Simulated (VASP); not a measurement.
Li:

```
Li
1.0
    -1.75465    1.75465    1.75465
     1.75465   -1.75465    1.75465
     1.75465    1.75465   -1.75465
Li
1
Direct
  0.00000 0.00000 0.00000
```

| Item | Value |
| --- | --- |
| Program | VASP 6.6.1 |
| Task | relaxation of cell and atoms |
| Functional | PBEsol |
| Potentials or basis | VASP PAW PBE potentials, release 64 (Li_sv) |
| Cutoff | 750 eV |
| k mesh | 7 × 7 × 7 |
| Occupations | gaussian, width 0.1 eV |
| Spin | no spin polarisation |

At the start: pressure -0.9 GPa; volume 21.61 Å³/atom.

How do energy, volume and symmetry change on relaxing?

Over 4 steps the energy falls by 4.3 meV/atom and the volume is 20.15 Å³/atom (-6.8 %); space group Im-3m (No. 229, to 0.1 Å) before and after.

Step by step:
| step | energy change (eV) | largest force (eV/Å) | pressure (GPa) | volume (Å³) |
| --- | --- | --- | --- | --- |
| 1 | 0.0000 | 0.0000 | -0.90 | 21.61 |
| 2 | -0.0019 | 0.0000 | -0.69 | 21.23 |
| 3 | -0.0043 | 0.0000 | -0.10 | 20.29 |
| 4 | -0.0043 | 0.0000 | 0.00 | 20.15 |

Final structure:
```yaml
crystal:
  lattice:
    - [-1.71413, 1.71413, 1.71413]
    - [1.71413, -1.71413, 1.71413]
    - [1.71413, 1.71413, -1.71413]
  atoms:
    - { symbol: Li, position: [0.00000, 0.00000, 0.00000] }
```

Caveat: the k points lie up to 0.37 Å⁻¹ apart in the final cell, too coarse for converged energies and pressures of a metal; the PAW data sets were made with another functional, which shifts forces and pressure a little.

The PBEsol cell relaxation behind this took 11 s of wall time on one MPI rank of AMD EPYC 7R13 (Zen 3). The command was `mpirun -np 1 vasp_std > vasp.out`. The host was shared, so the time is rough.
